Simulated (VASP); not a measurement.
# Fe (Fd-3m) in VASP: notebook

Fe is run at these levels: PBE; tasks: single point.

Program: VASP 6.6.1. These are calculated values, not measurements. Logs are shortened: lines on timing, memory, paths and dates and some standing lists are left out, and cuts for length are marked.

## (1) The cell of the first run

Symmetry: Fd-3m, No. 227, cubic system. Conventional cell: a = 4.810 Å, b = 4.810 Å, c = 4.810 Å, α = 90.00°, β = 90.00°, γ = 90.00°. Fe (site symmetry -43m) has 4 Fe at 2.08 Å within 2.8 Å.

## (2) Single point, PBE (volume scaled by 0.96)

Input file INCAR:

```
SYSTEM = Fe
  PREC = Accurate
  ENCUT = 520
  EDIFF = 1E-6
  ISMEAR = -1
  SIGMA = 0.1
  LREAL = .FALSE.
  LASPH = .TRUE.
  NELM = 100
  ALGO = Normal
  ISIF = 2
  LWAVE = .FALSE.
  LCHARG = .FALSE.
  GGA = PE
  NBANDS = 15
```

Input file KPOINTS:

```
regular mesh
0
G
  13 13 13
  0 0 0
```

Input file POSCAR:

```
Fe
1.0
    0.0000000000      2.4048521228      2.4048521228
    2.4048521228      0.0000000000      2.4048521228
    2.4048521228      2.4048521228      0.0000000000
Fe
2
Direct
    0.1250000000      0.1250000000      0.1250000000
    0.8750000000      0.8750000000      0.8750000000
```

Potentials or basis: VASP PAW PBE potentials, release 64 (Fe).

Launch:

```console
> cat potpaw_PBE.64/Fe/POTCAR > POTCAR
> mpirun -np 1 vasp_std > vasp.out
```

OUTCAR:

```text
SYSTEM = Fe
   PREC = Accurate
   ENCUT = 520
   EDIFF = 1E-6
   ISMEAR = -1
   LREAL = .FALSE.
   LASPH = .TRUE.
   NELM = 100
   ISIF = 2
   GGA = PE

 ion  position               nearest neighbor table
   1  0.125  0.125  0.125-   2 2.08   2 2.08   2 2.08   2 2.08
   2  0.875  0.875  0.875-   1 2.08   1 2.08   1 2.08   1 2.08

  LATTYP: Found a face centered cubic cell.
 ALAT       =     4.8097042456

  Lattice vectors:

 A1 = (   0.0000000000,   2.4048521228,   2.4048521228)
 A2 = (   2.4048521228,   0.0000000000,   2.4048521228)
 A3 = (   2.4048521228,   2.4048521228,   0.0000000000)

Analysis of symmetry for initial positions (statically):
=====================================================================
 Subroutine PRICEL returns:
 Original cell was already a primitive cell.

 Routine SETGRP: Setting up the symmetry group for a
 face centered cubic supercell.

 Subroutine GETGRP returns: Found 48 space group operations
 (whereof 12 operations were pure point group operations)
 out of a pool of 48 trial point group operations.

The static configuration has the point symmetry D_3d.
 The point group associated with its full space group is O_h .

Analysis of symmetry for dynamics (positions and initial velocities):
=====================================================================
 Subroutine PRICEL returns:
 Original cell was already a primitive cell.

 Routine SETGRP: Setting up the symmetry group for a
 face centered cubic supercell.

 Subroutine GETGRP returns: Found 48 space group operations
 (whereof 12 operations were pure point group operations)
 out of a pool of 48 trial point group operations.

The dynamic configuration has the point symmetry D_3d.
 The point group associated with its full space group is O_h .

 Subroutine INISYM returns: Found 48 space group operations
 (whereof 12 operations are pure point group operations),
 and found     1 'primitive' translations

----------------------------------------------------------------------------------------

                                     Primitive cell

  volume of cell :      27.8160

  direct lattice vectors                    reciprocal lattice vectors
     0.000000000  2.404852123  2.404852123    -0.207912992  0.207912992  0.207912992
     2.404852123  0.000000000  2.404852123     0.207912992 -0.207912992  0.207912992
     2.404852123  2.404852123  0.000000000     0.207912992  0.207912992 -0.207912992

  length of vectors
     3.400974488  3.400974488  3.400974488     0.360115866  0.360115866  0.360115866

  position of ions in fractional coordinates (direct lattice)
     0.125000000  0.125000000  0.125000000
     0.875000000  0.875000000  0.875000000

  ion indices of the primitive-cell ions
   primitive index   ion index
                 1           1
                 2           2

----------------------------------------------------------------------------------------

 KPOINTS: regular mesh

Automatic generation of k-mesh.
 Grid dimensions read from file:
 generate k-points for:   13   13   13

 Generating k-lattice:

  Cartesian coordinates                     Fractional coordinates (reciprocal lattice)
    -0.015993307  0.015993307  0.015993307     0.076923077  0.000000000  0.000000000
     0.015993307 -0.015993307  0.015993307     0.000000000  0.076923077  0.000000000
     0.015993307  0.015993307 -0.015993307     0.000000000  0.000000000  0.076923077

  Length of vectors
     0.027701220  0.027701220  0.027701220

  Shift w.r.t. Gamma in fractional coordinates (k-lattice)
     0.000000000  0.000000000  0.000000000

 Subroutine IBZKPT returns following result:
 ===========================================

 Found     84 irreducible k-points:

 Following reciprocal coordinates:
            Coordinates               Weight
  0.000000  0.000000  0.000000      1.000000
  0.076923  0.000000  0.000000      8.000000
  0.153846  0.000000  0.000000      8.000000
  0.230769  0.000000  0.000000      8.000000
  0.307692  0.000000  0.000000      8.000000
  0.384615  0.000000  0.000000      8.000000
[... 16 lines left out ...]
  0.384615  0.153846  0.000000     24.000000
  0.461538  0.153846  0.000000     24.000000
 [... further k-points ...]
   k-points           NKPTS =     84   k-points in BZ     NKDIM =     84   number of bands    NBANDS=     15
   number of dos      NEDOS =    301   number of ions     NIONS =      2
   total plane-waves  NPLWV =  21952
   dimension x,y,z NGX =    28 NGY =   28 NGZ =   28
   dimension x,y,z NGXF=    56 NGYF=   56 NGZF=   56
   ions per type =               2
   NGX,Y,Z   is equivalent  to a cutoff of  13.69, 13.69, 13.69 a.u.
   NGXF,Y,Z  is equivalent  to a cutoff of  27.37, 27.37, 27.37 a.u.
 SYSTEM =  Fe
   PREC   = accura    normal or accurate (medium, high low for compatibility)
   ISTART =      0    job   : 0-new  1-cont  2-samecut
   ICHARG =      2    charge: 1-file 2-atom 10-const
   ISPIN  =      1    spin polarized calculation?
   LNONCOLLINEAR =      F non collinear calculations
   LSORBIT =      F    spin-orbit coupling
   LASPH  =      T    aspherical Exc in radial PAW
   ENCUT  =  520.0 eV  38.22 Ry    6.18 a.u.   6.32  6.32  6.32*2*pi/ulx,y,z
   NELM   =    100;   NELMIN=  2; NELMDL= -5     # of ELM steps
   EDIFF  = 0.1E-05   stopping-criterion for ELM
   LREAL  =      F    real-space projection
   EDIFFG = 0.1E-04   stopping-criterion for IOM
   NSW    =      0    number of steps for IOM
   IBRION =     -1    ionic relax: 0-MD 1-quasi-New 2-CG
   NFREE  =      0    steps in history (QN), initial steepest desc. (CG)
   ISIF   =      2    stress and relaxation
   ISYM   =      2    0-nonsym 1-usesym 2-fastsym
   POTIM  = 0.5000    time-step for ionic-motion
   TEBEG  =    0.0;   TEEND  =   0.0 temperature during run
   PSTRESS=    0.0 pullay stress
   NELECT =      16.0000    total number of electrons
   NUPDOWN=      -1.0000    fix difference up-down
   EMIN   =  10.00;   EMAX   =-10.00  energy-range for DOS
   EFERMI =   0.00;   METHOD = LEGACY
   ISMEAR =    -1;   SIGMA  =   0.10  broadening in eV -4-tet -1-fermi 0-gaus
   EFERMI_NEDOS =   21; number of points for ismear=-14 and -15
   IALGO  =     38    algorithm
   IMIX   =      4    mixing-type and parameters
     AMIX     =   0.40;   BMIX     =  1.00
     AMIX_MAG =   1.60;   BMIX_MAG =  1.00
  volume/ion in A,a.u.               =      13.91        93.86
  Fermi-wavevector in a.u.,A,eV,Ry     =   1.361496  2.572855 25.220739  1.853672
  Thomas-Fermi vector in A             =   2.488067
   LORBIT       =      0    0 simple, 1 ext, 2 COOP (PROOUT), +10 PAW based schemes
   GGA     = PE    functional components
   LHFCALC =     F    Hartree Fock is set to
   AEXX    =    0.0000 exact exchange contribution
   IVDW    =     0    specifies the selected vdW correction
   LEPSILON=     F    determine dielectric tensor
   LRPA    =     F    only Hartree local field effects (RPA)
 non-spin polarized calculation
  energy-cutoff  :      520.00
  volume of cell :       27.82
 maximum number of plane-waves:       763
 NGX is ok and might be reduce to    28
   NGX = 13   NGY = 13   NGZ = 13

 number of electron      16.0000006 magnetization

 Free energy of the ion-electron system (eV)
  ---------------------------------------------------
  ext. energy  EPLUGINS =         0.00000000
  ---------------------------------------------------
  free energy    TOTEN  =       -14.02150320 eV

  energy without entropy =      -13.94150633  energy(sigma->0) =      -13.98150477

 E-fermi :   3.9457     XC(G=0): -11.7187

 val. band max:        3.9343098802   @ k =   0.3846   0.0000   0.0000
 cond. band min:       3.9525171269   @ k =   0.2308   0.2308   0.0000
 fundamental gap:      0.0182072467
 Fermi energy:         3.9456883921

 k-point     1 :       0.0000    0.0000    0.0000
  band No.  band energies     occupation
      1      -2.9026      2.00000
      2       1.0477      2.00000
      3       1.0477      2.00000
      4       1.3922      2.00000
      5       1.3922      2.00000
      6       1.3922      2.00000
      7       3.5271      1.97005
      8       3.5271      1.97005
      9       3.5271      1.97005
     10       5.2460      0.00000
     11       5.2460      0.00000
     12      18.6214      0.00000
     13      18.6214      0.00000
     14      18.6214      0.00000
     15      18.8738      0.00000

 k-point     2 :       0.0769    0.0000    0.0000
  band No.  band energies     occupation
      1      -2.7767      2.00000
      2       0.9768      2.00000
      3       0.9768      2.00000
      4       1.3995      2.00000
      5       1.4974      2.00000
      6       1.4974      2.00000
      7       3.4565      1.98510
      8       3.5168      1.97294
      9       3.5168      1.97294
     10       5.2453      0.00000
     11       5.2453      0.00000
     12      16.3344      0.00000
     13      17.7777      0.00000
     14      17.7777      0.00000
     15      19.2021      0.00000

 k-point     3 :       0.1538    0.0000    0.0000
  band No.  band energies     occupation
      1      -2.4070      2.00000
      2       0.8863      2.00000
      3       0.8863      2.00000
      4       1.4292      2.00000
      5       1.6682      2.00000
      6       1.6682      2.00000
      7       3.2540      1.99802
      8       3.5093      1.97486
      9       3.5093      1.97486
     10       5.2384      0.00000
     11       5.2384      0.00000
     12      13.9032      0.00000
     13      16.9523      0.00000
     14      16.9523      0.00000
     15      18.5390      0.00000
[... 343 lines left out ...]
 k-point    23 :       0.3846    0.1538    0.0000
  band No.  band energies     occupation
      1      -0.4682      2.00000
      2       0.4501      2.00000
      3       1.4123      2.00000
      4       1.5000      2.00000
      5       1.5232      2.00000
      6       2.1049      2.00000
      7       2.4930      2.00000
      8       3.8291      1.52476
      9       4.1145      0.31208
     10       4.7739      0.00051
     11       5.3751      0.00000
     12       9.0192      0.00000
     13      13.1200      0.00000
     14      13.9346      0.00000
     15      16.1718      0.00000

 k-point    24 :       0.4615    0.1538    0.0000
  band No.  band energies     occupation
      1       0.1831      2.00000
      2       0.5133      2.00000
      3       1.3163      2.00000
      4       1.4259      2.00000
      5       1.5858      2.00000
      6       2.0494      2.00000
      7       2.6778      1.99999
      8       4.0419      0.55310
      9       4.0788      0.41801
     10       4.8949      0.00015
     11       5.2845      0.00000
     12       7.3873      0.00000
     13      13.0280      0.00000
     14      13.1327      0.00000
     15      16.1186      0.00000

 [... further k-points ...]
[... 5 lines left out ...]
  --------------------------------------------------------------------------------------
  -------------------------------------------------------------------------------------
  Total        0.8751649      0.8751649      0.8751649     -0.0000000      0.0000000      0.0000000
  in kB       50.4086815     50.4086815     50.4086815     -0.0000000      0.0000000      0.0000000
  external PRESSURE =      50.4086815 kB  Pullay stress =       0.0000000 kB

 VOLUME and BASIS-vectors are now :
 -----------------------------------------------------------------------------
  energy-cutoff  :      520.00
  volume of cell :       27.82
      direct lattice vectors                 reciprocal lattice vectors
     0.000000000  2.404852123  2.404852123    -0.207912992  0.207912992  0.207912992
     2.404852123  0.000000000  2.404852123     0.207912992 -0.207912992  0.207912992
     2.404852123  2.404852123  0.000000000     0.207912992  0.207912992 -0.207912992

 POSITION                                       TOTAL-FORCE (eV/Angst)
 -----------------------------------------------------------------------------------
      0.60121      0.60121      0.60121         0.000000     -0.000000     -0.000000
      4.20849      4.20849      4.20849        -0.000000      0.000000      0.000000
 -----------------------------------------------------------------------------------
    total drift:                                0.000000     -0.000000     -0.000000

  FREE ENERGIE OF THE ION-ELECTRON SYSTEM (eV)
  ---------------------------------------------------
  free  energy   TOTEN  =       -14.0215032005 eV

  energy  without entropy=      -13.9415063303  energy(sigma->0) =      -13.98150477
```

It used 27 s of CPU time on 1 thread of Intel Xeon 6975P-C, on a shared host.

Results:

```
Free energy            : -14.0215 eV
Pressure               : 5.0 GPa
Band gap on the k mesh : zero (band 8 reaches 4.33 eV, above the bottom of band 9 at 3.51 eV)
```

Caveat: the cell differs from its parent crystal (volume scaled by 0.96); the run has no spin polarisation.

## (3) Single point, PBE

This run uses another cell than the first one, of 14.49 Å³/atom, 1.042 times its volume.

Input file INCAR:

```
SYSTEM = Fe
PREC     = Accurate       ! precision mode
ENCUT    = 520            ! plane-wave cutoff, eV
EDIFF    = 1E-7           ! SCF threshold, eV
ISMEAR   = -1             ! smearing method
SIGMA    = 0.1            ! smearing width, eV
LREAL    = .FALSE.        ! projectors in reciprocal space
LASPH    = .TRUE.         ! aspherical terms in the spheres
NELM     = 100            ! most SCF steps
ALGO     = Normal         ! electronic algorithm
ISIF     = 2              ! what is computed and relaxed
LWAVE    = .FALSE.        ! write WAVECAR
LCHARG   = .FALSE.        ! write CHGCAR
GGA      = PE             ! functional
NBANDS   = 15             ! bands
```

KPOINTS is that of step 2.

Input file POSCAR:

```
Fe
1.0
    0.0000000000      2.4377993968      2.4377993968
    2.4377993968      0.0000000000      2.4377993968
    2.4377993968      2.4377993968      0.0000000000
Fe
2
Direct
    0.1250000000      0.1250000000      0.1250000000
    0.8750000000      0.8750000000      0.8750000000
```

Potentials or basis: VASP PAW PBE potentials, release 64 (Fe).

Launch:

```console
> cat potpaw_PBE.64/Fe/POTCAR > POTCAR
> mpirun -np 1 vasp_std > vasp.out
```

It took 49 s on 1 thread of Intel Xeon 6975P-C, shared host; peak memory 0.17 GiB.

Results (log left out):

- Free energy: -14.0337 eV
- Pressure: -1.4 GPa
- Band gap on the k mesh: zero (band 8 reaches 3.96 eV, above the bottom of band 9 at 3.18 eV)

Levels at points of the mesh, in eV from the Fermi level:
| k point | band 4 | band 5 | band 6 | band 7 | band 8 | band 9 | band 10 | band 11 | band 12 | band 13 |
| --- | --- | --- | --- | --- | --- | --- | --- | --- | --- | --- |
| (0.00, 0.00, 0.00) | -2.44 | -2.44 | -2.44 | -0.40 | -0.40 | -0.40 | 1.22 | 1.22 | 14.26 | 14.26 |

Caveat: the run has no spin polarisation. Spin polarisation is off, so any magnetic state and its effect on volume and gap are missing.

## (4) Single point, PBE (volume scaled by 1.04)

Input file INCAR:

```
SYSTEM = Fe
PREC = Accurate
ENCUT = 520
EDIFF = 1E-7
ISMEAR = -1
SIGMA = 0.1
LREAL = .False.
LASPH = .True.
NELM = 100
ALGO = Normal
ISIF = 2
LWAVE = .False.
LCHARG = .False.
GGA = PE
NBANDS = 15
```

Input file KPOINTS:

```
regular mesh
0
Gamma
  13 13 13
  0 0 0
```

Input file POSCAR:

```
Fe
1.0
    0.0000000000      2.4698793835      2.4698793835
    2.4698793835      0.0000000000      2.4698793835
    2.4698793835      2.4698793835      0.0000000000
Fe
2
Direct
    0.1250000000      0.1250000000      0.1250000000
    0.8750000000      0.8750000000      0.8750000000
```

Launch:

```console
> cat potpaw_PBE.64/Fe/POTCAR > POTCAR
> mpirun -np 1 vasp_std > vasp.out
```

It used 32 s of CPU time on 1 thread of Intel Xeon 6975P-C, with other jobs on the host.

The run converged. Its results:

* Free energy: -14.0038 eV
* Pressure: -6.6 GPa
* Band gap on the k mesh: zero (band 8 reaches 3.62 eV, above the bottom of band 9 at 2.87 eV)

Levels at points of the mesh, in eV from the Fermi level:
```tsv
k point	band 6	band 7	band 8	band 9	band 10	band 11
(0.00, 0.00, 0.00)	-2.34	-0.38	-0.38	-0.38	1.15	1.15
```

Caveat: the cell differs from its parent crystal (volume scaled by 1.04); the run has no spin polarisation. Spin polarisation is off, so any magnetic state and its effect on volume and gap are missing.

## (5) Overview

| cell | gap on the mesh (eV) | pressure (GPa) |
| --- | --- | --- |
| a = 3.401 Å, angles 60.0°, 2 atoms | none | 5.0 |
| a = 3.448 Å, angles 60.0°, 2 atoms | none | -1.4 |
| a = 3.493 Å, angles 60.0°, 2 atoms | none | -6.6 |

Alike in all rows: task single point; level PBE; potentials or basis VASP PAW PBE potentials, release 64 (Fe); no spin polarisation; k mesh 13 × 13 × 13; cutoff (eV) 520; smearing fermi-dirac 0.1 eV.

Caveats: the run has no spin polarisation.

Total energies depend on the potentials used, so only differences within one code and one set of settings carry meaning.
